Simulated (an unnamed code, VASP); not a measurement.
## Two plane-wave programs on ScInS3

File INCAR:

```
SYSTEM = ScInS3
ALGO     = Normal         ! electronic algorithm
EDIFF    = 1E-6           ! SCF threshold, eV
ENCUT    = 520            ! plane-wave cutoff, eV
GGA      = PE             ! functional
ISIF     = 2              ! what is computed and relaxed
ISMEAR   = 0              ! smearing method
ISPIN    = 2              ! spin polarisation
LASPH    = .TRUE.         ! aspherical terms in the spheres
LCHARG   = .FALSE.        ! write CHGCAR
LMAXMIX  = 4              ! l up to which the mixer works
LORBIT   = 11             ! projections on sites
LREAL    = .FALSE.        ! projectors in reciprocal space
LWAVE    = .FALSE.        ! write WAVECAR
MAGMOM   = 1 0 0 0 0      ! initial moments
NBANDS   = 33             ! bands
NELM     = 150            ! most SCF steps
PREC     = Accurate       ! precision mode
SIGMA    = 0.1            ! smearing width, eV
```

KPOINTS

```
k-points
0
G
  4 4 4
  0 0 0
```

The input POSCAR:

```
ScInS3
1.0
    4.9512318100      0.0000000000      0.0000000000
    0.0000000000      4.9512318100      0.0000000000
    0.0000000000      0.0000000000      4.9512318100
Sc In S
1 1 3
Direct
    0.0000000000      0.0000000000      0.0000000000
    0.5000000000      0.5000000000      0.5000000000
    0.0000000000      0.5000000000      0.5000000000
    0.5000000000      0.0000000000      0.5000000000
    0.5000000000      0.5000000000      0.0000000000
```

Input for the unnamed code:

```yaml
crystal:
  lattice:
    - [4.95123181, 0.0, 0.0]
    - [0.0, 4.95123181, 0.0]
    - [0.0, 0.0, 4.95123181]
  atoms:
    - { symbol: Sc, position: [0.0, 0.0, 0.0], spin: 1.0 }
    - { symbol: In, position: [0.5, 0.5, 0.5] }
    - { symbol: S, position: [0.0, 0.5, 0.5] }
    - { symbol: S, position: [0.5, 0.0, 0.5] }
    - { symbol: S, position: [0.5, 0.5, 0.0] }
basis:
  ecutwfc: 420
kpoints:
  mp_grid: { grid: [4, 4, 4] }
hamiltonian:
  xc: pbe
scf:
  occupations: { method: gaussian, width: 0.1 }
  lower_state_search: "off"
output:
  forces: true
  stress: true
  eigenvalues: true
  populations: true
magnetization:
  spin_polarized: true
```

Change from the starting cell: species swapped into the Ca3GeN type (Pm-3m, No. 221).

Alike in both runs: task single point; functional PBE; k mesh 4 × 4 × 4; occupations gaussian, width 0.1 eV; collinear spin.

|  | VASP | unnamed code |
| --- | --- | --- |
| version | VASP 6.6.1 | unnamed code |
| potentials or method | VASP PAW PBE potentials, release 64 (Sc_sv, In_d, S) | scalar-relativistic, plane waves, PAW |
| plane-wave cutoff (eV) | 520 | 420 |
| valence electrons in the cell | 42 | 42 |

```tsv
	VASP	unnamed code	unnamed code less VASP
gap on the k mesh at the Fermi level (eV)	none	none	-
pressure (GPa)	-0.7	-0.6	+0.07
net moment per atom (μB)	0.00	0.00	0.000
```

A gap of «none» marks a metal or a gap that the smearing closes. The unnamed code's warnings: seeded moment not kept.

Run times:

|  | unnamed code | VASP |
| --- | --- | --- |
| wall time | 20 s | not given |
| run on | 1 thread | 1 core |
| processor | Intel Xeon at 2.5 GHz (Skylake/Cascade Lake) | Intel Xeon 8259CL |
| launch command | `dft run input.yaml --threads 1 --pin off --max-ram 2560MiB --backend cpu --events-out ev --progress --plain --runs-dir out` | `mpirun -np 1 vasp_std > vasp.out` |

Each time is that of a single run on a host shared with other jobs, which can slow it. A time includes anything else that the run computed. The unnamed code was a development build. These times show the scale of the cost.
